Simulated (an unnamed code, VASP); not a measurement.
## CuO: VASP beside the unnamed code

The input INCAR:

```
PREC = Accurate
ENCUT = 600
EDIFF = 1E-6
ISMEAR = 0
SIGMA = 0.05
LREAL = F
LASPH = T
NELM = 200
ALGO = Normal
ISIF = 2
LWAVE = F
LCHARG = T
ISPIN = 2
MAGMOM = 0.42 -0.42 0 0
LORBIT = 11
LMAXMIX = 4
LDAU = T
LDAUTYPE = 2
LDAUL = 2 -1
LDAUU = 2 0
LDAUJ = 0 0
LDAUPRINT = 1
GGA = PS
LELF = T
LVHAR = T
NBANDS = 29
GGA_COMPAT = F
```

The input KPOINTS:

```
regular mesh
0
Gamma
  7 7 4
```

POSCAR

```
CuO
1.0
    2.3446497600     -1.7133998200      0.0000000000
    2.3446497600      1.7133998200      0.0000000000
   -0.8605499100      0.0000000000      5.0594394800
Cu O
2 2
Direct
    0.0032000000      0.4968000000      0.0000000000
    0.4968000000      0.0032000000      0.5000000000
    0.5714000000      0.4056000000      0.2537000000
    0.4056000000      0.5714000000      0.7537000000
```

Input for the unnamed code:

```yaml
crystal:
  lattice:
    - [2.34464976, -1.71339982, 0.0]
    - [2.34464976, 1.71339982, 0.0]
    - [-0.86054991, 0.0, 5.05943948]
  atoms:
    - { symbol: Cu, position: [0.0032, 0.4968, 0.0], spin: 1.0 }
    - { symbol: Cu, position: [0.4968, 0.0032, 0.5], spin: -1.0 }
    - { symbol: O, position: [0.5714, 0.4056, 0.2537] }
    - { symbol: O, position: [0.4056, 0.5714, 0.7537] }
basis:
  ecutwfc: 420
  ecutrho_ratio: 4
kpoints:
  mp_grid: { grid: [7, 7, 4] }
hamiltonian:
  xc: pbesol
  hubbard:
    sites:
      - { site: 0, l: d, u_eff: 2.0, starting_ns: [{ spin: up, occupation_matrix: s0up }, { spin: down, occupation_matrix: s0down }] }
      - { site: 1, l: d, u_eff: 2.0, starting_ns: [{ spin: up, occupation_matrix: s1up }, { spin: down, occupation_matrix: s1down }] }
    occupation_matrices:
      s0up:
        matrix:
          - [0.97, 0.0, 0.0, 0.0, 0.0]
          - [0.0, 0.97, 0.0, 0.0, 0.0]
          - [0.0, 0.0, 0.97, 0.0, 0.0]
          - [0.0, 0.0, 0.0, 0.97, 0.0]
          - [0.0, 0.0, 0.0, 0.0, 0.97]
      s0down:
        matrix:
          - [0.96973, 0.01256, -0.00925, 0.00391, 0.00141]
          - [0.01256, 0.395, 0.42349, -0.17886, -0.0643]
          - [-0.00925, 0.42349, 0.6581, 0.13173, 0.04736]
          - [0.00391, -0.17886, 0.13173, 0.91437, -0.02]
          - [0.00141, -0.0643, 0.04736, -0.02, 0.96281]
      s1up:
        matrix:
          - [0.96973, 0.01256, 0.00925, 0.00391, -0.00141]
          - [0.01256, 0.395, -0.42349, -0.17886, 0.0643]
          - [0.00925, -0.42349, 0.6581, -0.13173, 0.04736]
          - [0.00391, -0.17886, -0.13173, 0.91437, 0.02]
          - [-0.00141, 0.0643, 0.04736, 0.02, 0.96281]
      s1down:
        matrix:
          - [0.97, 0.0, 0.0, 0.0, 0.0]
          - [0.0, 0.97, 0.0, 0.0, 0.0]
          - [0.0, 0.0, 0.97, 0.0, 0.0]
          - [0.0, 0.0, 0.0, 0.97, 0.0]
          - [0.0, 0.0, 0.0, 0.0, 0.97]
    ns_hold: { iters: 8 }
scf:
  occupations: { method: gaussian, width: 0.05 }
  lower_state_search: "off"
  max_iter: 150
output:
  forces: true
  stress: true
  eigenvalues: true
  populations: true
  hubbard: { sites: [{ site: 0, l: d }, { site: 1, l: d }] }
magnetization:
  spin_polarized: true
  spin_locking: { lock_spins: true, n_iters: 12 }
```

Alike in both runs: task single point; functional PBEsol; k mesh 7 × 7 × 4; occupations gaussian, width 0.05 eV; collinear spin; Hubbard terms Cu d U = 2.0 eV.

|  | VASP | unnamed code |
| --- | --- | --- |
| version | VASP 6.6.1 | unnamed code |
| potentials or method | VASP PAW PBE potentials, release 64 (Cu, O) | scalar-relativistic, plane waves, PAW |
| plane-wave cutoff (eV) | 600 | 420 |
| valence electrons in the cell | 34 | 50 |

|  | VASP | unnamed code | unnamed code less VASP |
| --- | --- | --- | --- |
| gap on the k mesh at the Fermi level (eV) | none | none | - |
| pressure (GPa) | -3.4 | -1.7 | +1.75 |
| traceless stress, the component that is largest in VASP (GPa) | 1.52 | 1.42 | -0.097 |
| rms of the force components (eV/Å) | 0.416 | 0.431 | +0.0154 |
| net moment per atom (μB) | 0.00 | 0.00 | 0.000 |
| size of the moment on the site where the two differ most (μB) | 0.45 | 0.42 | -0.030 |

VASP's potentials were made for PBE, not for PBEsol. Site moments also hang on the region over which each program counts them. The programs project onto different local orbitals, so the same U acts differently, and such runs can settle in different states. Atom by atom the forces differ by 0.017 eV/Å (rms over components). A gap of «none» marks a metal or a gap that the smearing closes. VASP's potentials hold 34 valence electrons a cell and the unnamed code's 50, so a difference there can come from the potentials and not from the codes. The unnamed code's warnings: filled band counts differ across k points, stress scf threshold loose.

Cost of the runs:

|  | VASP | unnamed code |
| --- | --- | --- |
| wall time | not given | 14 s |
| run on | 1 core | 2 threads |
| processor | virtual AMD Turin | AMD EPYC 9R45 (Zen 5) |
| launch command | `mpirun -np 1 vasp_std > vasp.out` | `dft run input.yaml --threads 2 --pin off --max-ram 3072MiB --backend cpu --events-out ev --progress --plain --runs-dir out` |

Each run was timed once on a shared host, so it is rough. A time includes anything else that the run computed. The unnamed code was a development build.
